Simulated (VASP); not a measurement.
# Cd4Se3 (Pm-3m) in VASP: single point with PBE

Aim: the single point of Cd4Se3 with PBE.

All numbers are computed with VASP 6.6.1; they aren't measurements. Logs are shortened: lines on timing, memory, paths and dates and some standing lists are left out, and cuts for length are marked.

## 1. The cell of the first run

The structure is cubic, space group Pm-3m (No. 221). Conventional cell: a = 5.736 Å, b = 5.736 Å, c = 5.736 Å, α = 90.00°, β = 90.00°, γ = 90.00°. Cd (site symmetry 4/mmm) has 2 Cd at 2.87 Å and 4 Se at 2.87 Å within 3.8 Å. Within 3.8 Å of Cd (site symmetry m-3m) lie 6 Cd at 2.87 Å. Within 3.8 Å of Se (site symmetry 4/mmm) lie 4 Cd at 2.87 Å.

The cell was generated, and may not be a known phase.

## 2. Single point, PBE

The input, INCAR:

```
PREC = Accurate ; ENCUT = 500
EDIFF = 1E-6 ; ISMEAR = 0
SIGMA = 0.2 ; LREAL = F
LASPH = T ; NELM = 120
ALGO = Normal ; ISIF = 2
LWAVE = F ; LCHARG = T
GGA = PE ; LELF = T
LVHAR = T ; NBANDS = 42
GGA_COMPAT = F
```

The input, KPOINTS:

```
Automatic mesh
0
Gamma
  3 3 3
```

The input, POSCAR:

```
Cd4Se3
1.0
    5.7358491500      0.0000000000      0.0000000000
    0.0000000000      5.7358491500      0.0000000000
    0.0000000000      0.0000000000      5.7358491500
Cd Se
4 3
Direct
    0.5000000000      0.0000000000      0.0000000000
    0.0000000000      0.5000000000      0.0000000000
    0.0000000000      0.0000000000      0.5000000000
    0.0000000000      0.0000000000      0.0000000000
    0.0000000000      0.5000000000      0.5000000000
    0.5000000000      0.0000000000      0.5000000000
    0.5000000000      0.5000000000      0.0000000000
```

Potentials or basis: VASP PAW PBE potentials, release 64 (Cd, Se).

Started as:

```sh
> cat potpaw_PBE.64/Cd/POTCAR potpaw_PBE.64/Se/POTCAR > POTCAR
> mpirun -np 1 vasp_std > vasp.out
```

OUTCAR:

```text
PREC = Accurate
   ENCUT = 500
   EDIFF = 1E-6
   ISMEAR = 0
   LREAL = F
   LASPH = T
   NELM = 120
   ISIF = 2
   GGA = PE

 ion  position               nearest neighbor table
   1  0.500  0.000  0.000-   4 2.87   6 2.87   7 2.87   6 2.87   7 2.87   4 2.87
   2  0.000  0.500  0.000-   4 2.87   5 2.87   7 2.87   5 2.87   4 2.87   7 2.87
   3  0.000  0.000  0.500-   4 2.87   5 2.87   6 2.87   4 2.87   5 2.87   6 2.87
   4  0.000  0.000  0.000-   1 2.87   2 2.87   3 2.87   3 2.87   2 2.87   1 2.87
   5  0.000  0.500  0.500-   2 2.87   3 2.87   2 2.87   3 2.87
   6  0.500  0.000  0.500-   1 2.87   3 2.87   1 2.87   3 2.87
   7  0.500  0.500  0.000-   1 2.87   2 2.87   1 2.87   2 2.87

  LATTYP: Found a simple cubic cell.
 ALAT       =     5.7358491500

  Lattice vectors:

 A1 = (   5.7358491500,   0.0000000000,   0.0000000000)
 A2 = (   0.0000000000,   5.7358491500,   0.0000000000)
 A3 = (   0.0000000000,   0.0000000000,   5.7358491500)

Analysis of symmetry for initial positions (statically):
=====================================================================
 Subroutine PRICEL returns:
 Original cell was already a primitive cell.

 Routine SETGRP: Setting up the symmetry group for a
 simple cubic supercell.

 Subroutine GETGRP returns: Found 48 space group operations
 (whereof 48 operations were pure point group operations)
 out of a pool of 48 trial point group operations.

The static configuration has the point symmetry O_h .

Analysis of symmetry for dynamics (positions and initial velocities):
=====================================================================
 Subroutine PRICEL returns:
 Original cell was already a primitive cell.

 Routine SETGRP: Setting up the symmetry group for a
 simple cubic supercell.

 Subroutine GETGRP returns: Found 48 space group operations
 (whereof 48 operations were pure point group operations)
 out of a pool of 48 trial point group operations.

The dynamic configuration has the point symmetry O_h .

 Subroutine INISYM returns: Found 48 space group operations
 (whereof 48 operations are pure point group operations),
 and found     1 'primitive' translations

----------------------------------------------------------------------------------------

                                     Primitive cell

  volume of cell :     188.7092

  direct lattice vectors                    reciprocal lattice vectors
     5.735849150  0.000000000  0.000000000     0.174342102  0.000000000  0.000000000
     0.000000000  5.735849150  0.000000000     0.000000000  0.174342102  0.000000000
     0.000000000  0.000000000  5.735849150     0.000000000  0.000000000  0.174342102

  length of vectors
     5.735849150  5.735849150  5.735849150     0.174342102  0.174342102  0.174342102

  position of ions in fractional coordinates (direct lattice)
     0.500000000  0.000000000  0.000000000
     0.000000000  0.500000000  0.000000000
     0.000000000  0.000000000  0.500000000
     0.000000000  0.000000000  0.000000000
     0.000000000  0.500000000  0.500000000
     0.500000000  0.000000000  0.500000000
     0.500000000  0.500000000  0.000000000

  ion indices of the primitive-cell ions
   primitive index   ion index
                 1           1
                 2           2
                 3           3
                 4           4
                 5           5
                 6           6
                 7           7

----------------------------------------------------------------------------------------

 KPOINTS: Automatic mesh

Automatic generation of k-mesh.
 Grid dimensions read from file:
 generate k-points for:    3    3    3

 Generating k-lattice:

  Cartesian coordinates                     Fractional coordinates (reciprocal lattice)
     0.058114034  0.000000000  0.000000000     0.333333333  0.000000000  0.000000000
     0.000000000  0.058114034  0.000000000     0.000000000  0.333333333  0.000000000
     0.000000000  0.000000000  0.058114034     0.000000000  0.000000000  0.333333333

  Length of vectors
     0.058114034  0.058114034  0.058114034

  Shift w.r.t. Gamma in fractional coordinates (k-lattice)
     0.000000000  0.000000000  0.000000000

 Subroutine IBZKPT returns following result:
 ===========================================

 Found      4 irreducible k-points:

 Following reciprocal coordinates:
            Coordinates               Weight
  0.000000  0.000000  0.000000      1.000000
  0.333333  0.000000  0.000000      6.000000
  0.333333  0.333333  0.000000     12.000000
  0.333333  0.333333  0.333333      8.000000
   k-points           NKPTS =      4   k-points in BZ     NKDIM =      4   number of bands    NBANDS=     42
   number of dos      NEDOS =    301   number of ions     NIONS =      7
   total plane-waves  NPLWV =  74088
   dimension x,y,z NGX =    42 NGY =   42 NGZ =   42
   dimension x,y,z NGXF=    84 NGYF=   84 NGZF=   84
   ions per type =               4   3
   NGX,Y,Z   is equivalent  to a cutoff of  12.17, 12.17, 12.17 a.u.
   NGXF,Y,Z  is equivalent  to a cutoff of  24.35, 24.35, 24.35 a.u.
 SYSTEM =  unknown system
   PREC   = accura    normal or accurate (medium, high low for compatibility)
   ISTART =      0    job   : 0-new  1-cont  2-samecut
   ICHARG =      2    charge: 1-file 2-atom 10-const
   ISPIN  =      1    spin polarized calculation?
   LNONCOLLINEAR =      F non collinear calculations
   LSORBIT =      F    spin-orbit coupling
   LASPH  =      T    aspherical Exc in radial PAW
   ENCUT  =  500.0 eV  36.75 Ry    6.06 a.u.  10.46 10.46 10.46*2*pi/ulx,y,z
   NELM   =    120;   NELMIN=  2; NELMDL= -5     # of ELM steps
   EDIFF  = 0.1E-05   stopping-criterion for ELM
   LREAL  =      F    real-space projection
   EDIFFG = 0.1E-04   stopping-criterion for IOM
   NSW    =      0    number of steps for IOM
   IBRION =     -1    ionic relax: 0-MD 1-quasi-New 2-CG
   NFREE  =      0    steps in history (QN), initial steepest desc. (CG)
   ISIF   =      2    stress and relaxation
   ISYM   =      2    0-nonsym 1-usesym 2-fastsym
   POTIM  = 0.5000    time-step for ionic-motion
   TEBEG  =    0.0;   TEEND  =   0.0 temperature during run
   PSTRESS=    0.0 pullay stress
   NELECT =      66.0000    total number of electrons
   NUPDOWN=      -1.0000    fix difference up-down
   EMIN   =  10.00;   EMAX   =-10.00  energy-range for DOS
   EFERMI =   0.00;   METHOD = LEGACY
   ISMEAR =     0;   SIGMA  =   0.20  broadening in eV -4-tet -1-fermi 0-gaus
   EFERMI_NEDOS =   21; number of points for ismear=-14 and -15
   IALGO  =     38    algorithm
   IMIX   =      4    mixing-type and parameters
     AMIX     =   0.40;   BMIX     =  1.00
     AMIX_MAG =   1.60;   BMIX_MAG =  1.00
  volume/ion in A,a.u.               =      26.96       181.92
  Fermi-wavevector in a.u.,A,eV,Ry     =   1.153431  2.179669 18.101244  1.330404
  Thomas-Fermi vector in A             =   2.290075
   LORBIT       =      0    0 simple, 1 ext, 2 COOP (PROOUT), +10 PAW based schemes
   GGA     = PE    functional components
   LHFCALC =     F    Hartree Fock is set to
   AEXX    =    0.0000 exact exchange contribution
   IVDW    =     0    specifies the selected vdW correction
   LEPSILON=     F    determine dielectric tensor
   LRPA    =     F    only Hartree local field effects (RPA)
 non-spin polarized calculation
 Gauss-broadening in eV      SIGMA  =   0.20
  energy-cutoff  :      500.00
  volume of cell :      188.71
 maximum number of plane-waves:      4801
 NGX is ok and might be reduce to    42

 number of electron      65.9999981 magnetization

 Free energy of the ion-electron system (eV)
  ---------------------------------------------------
  ext. energy  EPLUGINS =         0.00000000
  ---------------------------------------------------
  free energy    TOTEN  =       -13.19443001 eV

  energy without entropy =      -13.10260870  energy(sigma->0) =      -13.14851935

 E-fermi :   1.4932     XC(G=0):  -9.3884

 val. band max:        1.4688105500   @ k =   0.3333   0.3333   0.3333
 cond. band min:       1.8552945000   @ k =   0.3333   0.3333   0.0000
 fundamental gap:      0.3864839499
 Fermi energy:         1.4931666991

 k-point     1 :       0.0000    0.0000    0.0000
  band No.  band energies     occupation
      1     -11.0584      2.00000
      2     -10.5320      2.00000
      3     -10.5320      2.00000
      4      -8.3232      2.00000
      5      -8.3232      2.00000
      6      -7.8862      2.00000
[... 34 lines left out ...]
     41       7.3519      0.00000
     42       7.3519      0.00000

 k-point     2 :       0.3333    0.0000    0.0000
  band No.  band energies     occupation
      1     -10.8829      2.00000
      2     -10.6160      2.00000
      3     -10.4256      2.00000
      4      -8.3219      2.00000
      5      -8.1476      2.00000
      6      -7.8834      2.00000
[... 34 lines left out ...]
     41       8.2565      0.00000
     42       8.3097      0.00000

 k-point     3 :       0.3333    0.3333    0.0000
  band No.  band energies     occupation
      1     -10.7311      2.00000
      2     -10.5603      2.00000
      3     -10.4269      2.00000
      4      -8.2457      2.00000
      5      -7.9773      2.00000
      6      -7.7990      2.00000
[... 34 lines left out ...]
     41       7.4750      0.00000
     42       8.3499      0.00000

 k-point     4 :       0.3333    0.3333    0.3333
  band No.  band energies     occupation
      1     -10.5976      2.00000
      2     -10.4521      2.00000
      3     -10.4521      2.00000
      4      -7.9749      2.00000
      5      -7.9749      2.00000
      6      -7.6962      2.00000
[... 34 lines left out ...]
     41       6.5862      0.00000
     42       7.7375      0.00000

------------------------ aborting loop because EDIFF is reached ----------------------------------------

  FORCE on cell =-STRESS in cart. coord.  units (eV):
  Direction    XX          YY          ZZ          XY          YZ          ZX
  --------------------------------------------------------------------------------------
  -------------------------------------------------------------------------------------
  Total        0.1463171      0.1463171      0.1463171     -0.0000000     -0.0000000      0.0000000
  in kB        1.2422599      1.2422599      1.2422599     -0.0000000     -0.0000000      0.0000000
  external PRESSURE =       1.2422599 kB  Pullay stress =       0.0000000 kB

 VOLUME and BASIS-vectors are now :
 -----------------------------------------------------------------------------
  energy-cutoff  :      500.00
  volume of cell :      188.71
      direct lattice vectors                 reciprocal lattice vectors
     5.735849150  0.000000000  0.000000000     0.174342102  0.000000000  0.000000000
     0.000000000  5.735849150  0.000000000     0.000000000  0.174342102  0.000000000
     0.000000000  0.000000000  5.735849150     0.000000000  0.000000000  0.174342102

 POSITION                                       TOTAL-FORCE (eV/Angst)
 -----------------------------------------------------------------------------------
      2.86792      0.00000      0.00000         0.000000      0.000000      0.000000
      0.00000      2.86792      0.00000         0.000000      0.000000      0.000000
      0.00000      0.00000      2.86792         0.000000      0.000000      0.000000
      0.00000      0.00000      0.00000         0.000000      0.000000      0.000000
      0.00000      2.86792      2.86792         0.000000      0.000000      0.000000
      2.86792      0.00000      2.86792         0.000000      0.000000      0.000000
      2.86792      2.86792      0.00000         0.000000      0.000000      0.000000
 -----------------------------------------------------------------------------------
    total drift:                                0.000000      0.000000     -0.000000

  FREE ENERGIE OF THE ION-ELECTRON SYSTEM (eV)
  ---------------------------------------------------
  free  energy   TOTEN  =       -13.1944300063 eV

  energy  without entropy=      -13.1026087001  energy(sigma->0) =      -13.14851935
```

Run time: 54 s. Hardware: 1 thread of Intel Xeon 8481C, shared host; peak memory 0.26 GiB.

Results:

```yaml
Free_energy: -13.1944 eV
Pressure: 0.1 GPa
Band_gap_on_the_k_mesh: zero (bands 33 and 34 overlap by 0.32 eV)
```

Levels at points of the mesh, in eV from the Fermi level:
| k point | band 29 | band 30 | band 31 | band 32 | band 33 | band 34 | band 35 | band 36 | band 37 | band 38 |
| --- | --- | --- | --- | --- | --- | --- | --- | --- | --- | --- |
| (0.00, 0.00, 0.00) | -2.22 | -2.22 | -0.54 | -0.54 | -0.34 | -0.34 | -0.34 | 1.74 | 1.74 | 1.74 |

Caveat: the k points lie up to 0.37 Å⁻¹ apart; semilocal functionals underestimate gaps, and a narrow one can read as zero.

The gap in the log of VASP goes by the Fermi energy; the results here count the filled bands.